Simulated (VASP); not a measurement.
Set up this calculation in VASP 6.6.1, as the native input.

```
Task                   : single point
Functional             : PBE
Potentials or basis    : VASP PAW PBE potentials, release 64 (Pb_d, Se)
Cutoff                 : 520 eV
k mesh                 : 4 × 2 × 2
Occupations            : gaussian, width 0.1 eV
Spin                   : no spin polarisation
Dipole correction      : no
Further INCAR settings : ALGO = Normal; EDIFF = 1e-07; NBANDS = 50
```

The structure of PbSe lies in POSCAR:

```
PbSe
1.0
    4.2699757983      0.0000000000      0.0000000000
    0.0000000000      7.3958150297      0.0000000000
    0.0000000000      0.0000000000      7.6462674145
Pb Se
4 4
Direct
    0.5000000000      0.1666666667      0.7500000000
    0.0000000000      0.6666666667      0.7500000000
    1.0000000000      0.3333333333      0.2500000000
    0.5000000000      0.8333333333      0.2500000000
    0.0000000000      0.0000000000      0.0000000000
    0.5000000000      0.5000000000      0.0000000000
    0.0000000000      0.0000000000      0.5000000000
    0.5000000000      0.5000000000      0.5000000000
```

These files were run (other wordings do the same):

INCAR

```
SYSTEM = PbSe
  PREC = Accurate
  ENCUT = 520
  EDIFF = 1E-7
  ISMEAR = 0
  SIGMA = 0.1
  LREAL = .False.
  LASPH = .True.
  NELM = 60
  ALGO = Normal
  ISIF = 2
  LWAVE = .False.
  LCHARG = .False.
  GGA = PE
  NBANDS = 50
```

KPOINTS

```
Automatic mesh
0
Gamma
  4 2 2
  0 0 0
```

Potentials or basis: VASP PAW PBE potentials, release 64 (Pb_d, Se).

Command:

```sh
$ cat potpaw_PBE.64/Pb_d/POTCAR potpaw_PBE.64/Se/POTCAR > POTCAR
$ mpirun -np 1 vasp_std > vasp.out
```

Results of the run:

* Pressure: 0.3 GPa
* Largest force: 0.006 eV/Å
* Band gap on the k mesh: 0.18 eV

Caveat: the k points lie up to 0.42 Å⁻¹ apart; spin-orbit coupling is left out, which moves the levels of the heavy elements.

Run time: 86 s on 1 thread of Intel(R) Xeon(R) 6975P-C (Granite Rapids), on a shared host, peak memory 0.37 GiB.
